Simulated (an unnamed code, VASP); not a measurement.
# Two plane-wave programs on C

INCAR

```
SYSTEM = C
  ALGO = Normal
  EDIFF = 1E-6
  ENCUT = 520
  ISIF = 2
  ISMEAR = 1
  LASPH = .True.
  LCHARG = .False.
  LREAL = .False.
  LWAVE = .False.
  NBANDS = 16
  NELM = 100
  PREC = Accurate
  SIGMA = 0.3
```

KPOINTS

```
k-points
0
Gamma
  15 15 5
  0 0 0
```

Contents of POSCAR:

```
C
1.0
    2.4449954633      0.0000000000      0.0000000000
   -1.2224977317      2.1174281834      0.0000000000
    0.0000000000      0.0000000000      6.6104633561
C
4
Direct
    1.0000000000      1.0000000000      0.2500000000
    0.0000000000      0.0000000000      0.7500000000
    0.3333333333      0.6666666667      0.2500000000
    0.6666666667      0.3333333333      0.7500000000
```

Input for the unnamed code:

```yaml
crystal:
  lattice:
    - [2.4449954633, 0.0, 0.0]
    - [-1.2224977317, 2.1174281834, 0.0]
    - [0.0, 0.0, 6.6104633561]
  atoms:
    - { symbol: C, position: [1.0, 1.0, 0.25] }
    - { symbol: C, position: [0.0, 0.0, 0.75] }
    - { symbol: C, position: [0.3333333333, 0.6666666667, 0.25] }
    - { symbol: C, position: [0.6666666667, 0.3333333333, 0.75] }
hamiltonian:
  xc: lda
  pseudopotentials:
    kind: paw
    paw:
      C: "pseudopotentials/C.paw"
basis:
  ecutwfc: 420
  fft_grid_basis: typed
kpoints:
  mp_grid: { grid: [15, 15, 5], shift: [0, 0, 0] }
magnetization:
  spin_polarized: false
scf:
  occupations: { method: cold, width: 0.3 }
  lower_state_search: "off"
output:
  stress: true
```

Alike in both runs: task single point; functional LDA; k mesh 15 × 15 × 5; no spin polarisation.

|  | VASP | unnamed code |
| --- | --- | --- |
| version | VASP 6.6.1 | unnamed code |
| potentials or method | VASP PAW LDA potentials, release 64 (C), cutoff 520 eV | plane waves (420 eV) with PAW, scalar-relativistic |
| occupations | methfessel-paxton of order 1, width 0.3 eV | cold, width 0.3 eV |
| valence electrons in the cell | 16 | 16 |

```csv
,VASP,unnamed code,unnamed code less VASP
pressure (GPa),0.8,0.0,-0.82
"traceless stress, the component that is largest in VASP (GPa)",-0.83,0.12,+0.951
```

LDA's correlation is that of Perdew and Zunger in VASP and of Perdew and Wang (1992) in the unnamed code.

Time and hardware:

|  | unnamed code | VASP |
| --- | --- | --- |
| wall time | 0.87 s | not given |
| run on | 2 threads | 1 core |
| processor | Arm Neoverse V1 | Intel Xeon 8259CL |
| launch command | `dft run input.yaml --threads 2 --pin off --max-ram 5120MiB --backend cpu --events-out ev --progress --plain --runs-dir out` | `mpirun -np 1 vasp_std > vasp.out` |

Each run was timed once on a shared host, so it is rough. A time includes anything else that the run computed. The unnamed code was a development build. These times show the scale of the cost.
